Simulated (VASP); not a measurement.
**Zr9N8 (a cell with a defect): single point with PBEsol**

Zr9N8 (a cell with a defect):

```
CELL_PARAMETERS angstrom
0.00000 4.53700 4.53700
4.53700 0.00000 4.53700
4.53700 4.53700 0.00000
ATOMIC_POSITIONS crystal
Zr 0.00393 0.94960 0.03556
Zr 0.97789 0.96191 0.51514
Zr 0.00633 0.48726 0.99176
Zr 0.97753 0.60766 0.47120
Zr 0.50564 0.97717 0.01911
Zr 0.53717 0.93724 0.50898
Zr 0.48145 0.46867 0.01101
Zr 0.47269 0.51325 0.50368
Zr 0.11116 0.20819 0.60821
N 0.22907 0.21585 0.24591
N 0.25558 0.25000 0.79999
N 0.25303 0.74823 0.26119
N 0.25921 0.73380 0.75829
N 0.74968 0.22074 0.27364
N 0.72739 0.23805 0.74643
N 0.73928 0.71219 0.26650
N 0.71700 0.75538 0.79957
```

```json
{"Program": "VASP 6.6.1", "Task": "single point", "Functional": "PBEsol", "Potentials or basis": "VASP PAW PBE potentials, release 64 (Zr_sv, N)", "Cutoff": "520 eV", "k mesh": "3 × 3 × 3", "Occupations": "fermi-dirac, width 0.05 eV", "Spin": "no spin polarisation", "Dipole correction": "no", "Further INCAR settings": "LREAL = Auto; ALGO = Normal; EDIFF = 1e-06; NBANDS = 88"}
```

The pressure is 49.4 GPa and the largest force is 4.263 eV/Å. The band gap on the k mesh is zero (bands 74 and 75 overlap by 0.19 eV).

Forces on the atoms (eV/Å):
```
Zr   2.383  0.538 -1.827
Zr   2.131 -0.132  2.277
Zr   2.930  0.235 -1.569
Zr   1.440 -2.547 -3.056
Zr   1.118 -0.775  0.035
Zr   0.160  0.594  2.135
Zr   0.843  2.292  1.259
Zr  -2.183  2.518 -1.015
Zr  -0.998 -0.609 -1.485
N   -0.664  0.547  1.466
N   -2.691  0.748 -0.241
N   -2.282 -0.123  3.598
N    0.293 -1.130 -0.708
N    0.000 -1.621  0.263
N    0.798  0.810 -0.774
N   -0.403 -0.922  0.892
N   -2.875 -0.424 -1.250
```

Stress tensor (GPa, compression positive):
```
53.33 -3.68  4.34
-3.68 47.20 -3.78
 4.34 -3.78 47.56
```

Levels at points of the mesh, in eV from the Fermi level:
```csv
k point,band 70,band 71,band 72,band 73,band 74,band 75,band 76,band 77,band 78,band 79
"(0.00, 0.00, 0.00)",-2.77,-2.37,-0.66,-0.49,-0.20,-0.17,0.46,0.88,1.60,1.66
```

Wall time 8.2 min on 1 thread of Intel(R) Xeon(R) Platinum 8488C (Sapphire Rapids), with other jobs on the host, peak memory 0.4 GiB.

Caveat: the k points lie up to 0.40 Å⁻¹ apart; the atoms stand as in a frame of molecular dynamics; the PAW data sets were made with another functional, which shifts forces and pressure a little.
